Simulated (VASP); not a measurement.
Wanted: the native input for a VASP 6.6.1 run.

- Task: single point
- Functional: PBE
- Potentials or basis: VASP PAW PBE potentials, release 64 (Nb_sv, C)
- Cutoff: 600 eV
- k mesh: 10 × 10 × 10
- Occupations: fermi-dirac, width 0.05 eV
- Spin: no spin polarisation
- Dipole correction: no
- Further INCAR settings: ALGO = Normal; EDIFF = 1e-06; NBANDS = 16

The structure of NbC (Niobocarbide) lies in POSCAR:

```
NbC
1.0
    0.0000000000      2.2345500000      2.2345500000
    2.2345500000      0.0000000000      2.2345500000
    2.2345500000      2.2345500000      0.0000000000
Nb C
1 1
Direct
    0.0000000000      0.0000000000      0.0000000000
    0.5000000000      0.5000000000      0.5000000000
```

One way to write it, as run:

INCAR

```
  ALGO = Normal
  EDIFF = 1E-6
  ENCUT = 600
  GGA = PE
  GGA_COMPAT = False
  ISIF = 2
  ISMEAR = -1
  LASPH = True
  LCHARG = False
  LREAL = False
  LWAVE = False
  NBANDS = 16
  NELM = 120
  PREC = Accurate
  SIGMA = 0.05
```

KPOINTS

```
k-points
0
Gamma
  10 10 10
```

Potentials or basis: VASP PAW PBE potentials, release 64 (Nb_sv, C).

Command:

```bash
$ cat potpaw_PBE.64/Nb_sv/POTCAR potpaw_PBE.64/C/POTCAR > POTCAR
$ mpirun -np 1 vasp_std > vasp.out
```

It gave:

```json
{
 "Pressure": "2.5 GPa"
}
```

It took 11 s on 1 thread of Intel(R) Xeon(R) 6975P-C (Granite Rapids), with other jobs on the host, peak memory 0.17 GiB.
